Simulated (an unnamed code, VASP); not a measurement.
MgS in VASP and in the unnamed code

```xyz
2
Lattice="0.0000 2.7317 2.4716 2.7317 0.0000 2.4716 2.7317 2.7317 0.0000" Properties=species:S:1:pos:R:3 pbc="T T T"
Mg    0.0000    0.0000    0.0000
S     2.7317    2.7317    2.4716
```

Change from the starting cell: strain +0.050 along x and y, -0.050 along z, atoms carried along.

Alike in both runs: task single point; functional PBE; k mesh 8 × 8 × 8; occupations gaussian, width 0.05 eV; no spin polarisation.

```csv
,VASP,unnamed code
version,VASP 6.6.1,unnamed code
potentials or method,"VASP PAW PBE potentials, release 64 (Mg, S)","scalar-relativistic, plane waves, PAW"
plane-wave cutoff (eV),600,420
valence electrons in the cell,8,16
```

The unnamed code gave:

| Quantity | Value |
| --- | --- |
| gap on the k mesh at the Fermi level (eV) | 2.37 |
| least direct gap on the mesh (eV) | 3.23 |
| pressure (GPa) | -0.7 |
| traceless stress, the component that is largest in VASP (GPa) | 6.58 |

What did VASP give for the same quantities?

gap on the k mesh at the Fermi level (eV): 2.35; least direct gap on the mesh (eV): 3.22; pressure (GPa): -0.9; traceless stress, the component that is largest in VASP (GPa): 6.54.

VASP's potentials hold 8 valence electrons a cell and the unnamed code's 16, so a difference there can come from the potentials and not from the codes.

Cost of the runs:

|  | VASP | unnamed code |
| --- | --- | --- |
| wall time | not given | 0.87 s |
| run on | 1 core | 1 thread |
| processor | Intel Xeon 8259CL | virtual AMD Turin (Zen 5) |
| launch command | `mpirun -np 1 vasp_std > vasp.out` | `dft run input.yaml --threads 1 --pin off --max-ram 2560MiB --backend cpu --events-out ev --progress --plain --runs-dir out` |

Each run was timed once on a host shared with other jobs, which can slow it. A time includes anything else that the run computed. The unnamed code was a development build.
